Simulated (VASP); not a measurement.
Write the native input for VASP 6.6.1 that does the following.

```
Task                   : single point
Functional             : PBE
Potentials or basis    : VASP PAW PBE potentials, release 64 (Mg, Zn, Te)
Cutoff                 : 600 eV
k mesh                 : 2 × 2 × 2
Occupations            : gaussian, width 0.01 eV
Spin                   : no spin polarisation
Dipole correction      : no
Further INCAR settings : ALGO = Normal; EDIFF = 1e-06; NBANDS = 21
```

The structure of MgZnTe2 lies in POSCAR:

```
MgZnTe2
1.0
    4.4322756059      0.0000000000      0.0000000000
   -2.2161378029      3.8384632713      0.0000000000
    0.0000000000      0.0000000000      7.3299550956
Mg Zn Te
1 1 2
Direct
    0.3333333333      0.6666666667      0.0015623261
    0.6666666667      0.3333333333      0.5007584051
    0.3333333333      0.6666666667      0.3847666169
    0.6666666667      0.3333333333      0.8629126520
```

These files were run (other wordings do the same):

INCAR

```
SYSTEM = MgZnTe2
PREC     = Accurate       ! precision mode
ENCUT    = 600            ! plane-wave cutoff, eV
EDIFF    = 1E-6           ! SCF threshold, eV
ISMEAR   = 0              ! smearing method
SIGMA    = 0.01           ! smearing width, eV
LREAL    = .False.        ! projectors in reciprocal space
LASPH    = .True.         ! aspherical terms in the spheres
NELM     = 120            ! most SCF steps
ALGO     = Normal         ! electronic algorithm
ISIF     = 2              ! what is computed and relaxed
LWAVE    = .False.        ! write WAVECAR
LCHARG   = .False.        ! write CHGCAR
GGA      = PE             ! functional
NBANDS   = 21             ! bands
GGA_COMPAT= .False.
```

KPOINTS

```
regular mesh
0
Gamma
  2 2 2
  0 0 0
```

Potentials or basis: VASP PAW PBE potentials, release 64 (Mg, Zn, Te).

Launch:

```bash
$ cat potpaw_PBE.64/Mg/POTCAR potpaw_PBE.64/Zn/POTCAR potpaw_PBE.64/Te/POTCAR > POTCAR
$ mpirun -np 1 vasp_std > vasp.out
```

It gave:

```json
{"Pressure": "3.0 GPa", "Largest force": "0.240 eV/Å", "Band gap on the k mesh": "1.24 eV, direct"}
```

Caveat: the k points lie up to 0.82 Å⁻¹ apart; spin-orbit coupling is left out, which moves the levels of the heavy elements.

It took 14 s on 1 thread of Intel(R) Xeon(R) Platinum 8375C CPU @ 2.90GHz (Ice Lake), on a shared host, peak memory 0.26 GiB.
